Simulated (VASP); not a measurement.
Input of a VASP 6.6.1 run:

The input INCAR:

```
ALGO = Normal
EDIFF = 1E-6
ENCUT = 600
GGA_COMPAT = F
ISIF = 2
ISMEAR = 0
LASPH = T
LCHARG = F
LREAL = F
LWAVE = F
NBANDS = 30
NELM = 120
PREC = Accurate
SIGMA = 0.1
```

Contents of KPOINTS:

```
k-points
0
Gamma
  12 12 6
```

The input POSCAR:

```
ZrAl3N4
1.0
    2.9878395306      0.0000000000      0.0000000000
    0.0000000000      2.9878395306      0.0000000000
    0.0000000000      0.0000000000      8.3510220966
Zr Al N
1 3 4
Direct
    0.0000000000      0.0000000000      0.0000000000
    0.5000000000      0.5000000000      0.2656744448
    0.0000000000      0.0000000000      0.5000000000
    0.5000000000      0.5000000000      0.7343255552
    0.0000000000      0.0000000000      0.2690483521
    0.5000000000      0.5000000000      0.5000000000
    0.0000000000      0.0000000000      0.7309516479
    0.5000000000      0.5000000000      0.0000000000
```

Potentials or basis: VASP PAW LDA potentials, release 64 (Zr_sv, Al, N).

Run with:

```bash
$ cat potpaw_LDA.64/Zr_sv/POTCAR potpaw_LDA.64/Al/POTCAR potpaw_LDA.64/N/POTCAR > POTCAR
$ mpirun -np 1 vasp_std > vasp.out
```

Question: Estimate the pressure.

Answer: 0.5 GPa.

Question: Estimate the largest force.

Answer: 0.025 eV/Å.

Question: Estimate the band gap on the k mesh.

Answer: Zero (an odd number of electrons rules out a gap without spin polarisation).

Forces in eV/Å, atoms in the order of the input:
```
Zr   0.000  0.000  0.000
Al   0.000  0.000 -0.025
Al   0.000  0.000  0.000
Al   0.000  0.000  0.025
N    0.000  0.000 -0.010
N    0.000  0.000  0.000
N    0.000  0.000  0.010
N    0.000  0.000  0.000
```

Caveat: an odd number of electrons without spin polarisation forces a metal; a magnetic or distorted state may lie lower.

Run time: the LDA single point behind this (8 atoms in its input) needed 6.7 min (wall time) on one MPI rank of virtual AMD Turin. The host was shared with other jobs.
